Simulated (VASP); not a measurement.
A run of VASP 6.6.1 is set up as follows.

INCAR

```
PREC = Accurate ; ENCUT = 500
EDIFF = 1E-6 ; ISMEAR = 0
SIGMA = 0.1 ; LREAL = False
LASPH = True ; NELM = 120
ALGO = Normal ; ISIF = 2
LWAVE = False ; LCHARG = True
GGA = PE ; LELF = True
LVHAR = True ; NBANDS = 20
GGA_COMPAT = False
```

File KPOINTS:

```
regular mesh
0
Gamma
  10 10 10
```

Contents of POSCAR:

```
CsHgH3
1.0
    4.3186098374      0.0000000000      0.0000000000
    0.0000000000      4.3186098374      0.0000000000
    0.0000000000      0.0000000000      4.3186098374
Cs Hg H
1 1 3
Direct
    0.0000000000      0.0000000000      0.0000000000
    0.5000000000      0.5000000000      0.5000000000
    0.0000000000      0.5000000000      0.5000000000
    0.5000000000      0.5000000000      0.0000000000
    0.5000000000      0.0000000000      0.5000000000
```

Potentials or basis: VASP PAW PBE potentials, release 64 (Cs_sv, Hg, H).

Command:

```bash
$ cat potpaw_PBE.64/Cs_sv/POTCAR potpaw_PBE.64/Hg/POTCAR potpaw_PBE.64/H/POTCAR > POTCAR
$ mpirun -np 1 vasp_std > vasp.out
```

(1) Estimate the band gap on the k mesh.

(2) What does it give for the pressure?

## Answers

(1) zero (bands 12 and 13 overlap by 3.50 eV).

(2) 0.1 GPa.

Caveat: spin-orbit coupling is left out, which moves the levels of the heavy elements.

Timing: the PBE single point behind this (5 atoms in its input) took 64 s of wall time on one MPI rank of AMD EPYC (Zen 4). The host was shared with other jobs, which can slow a run.
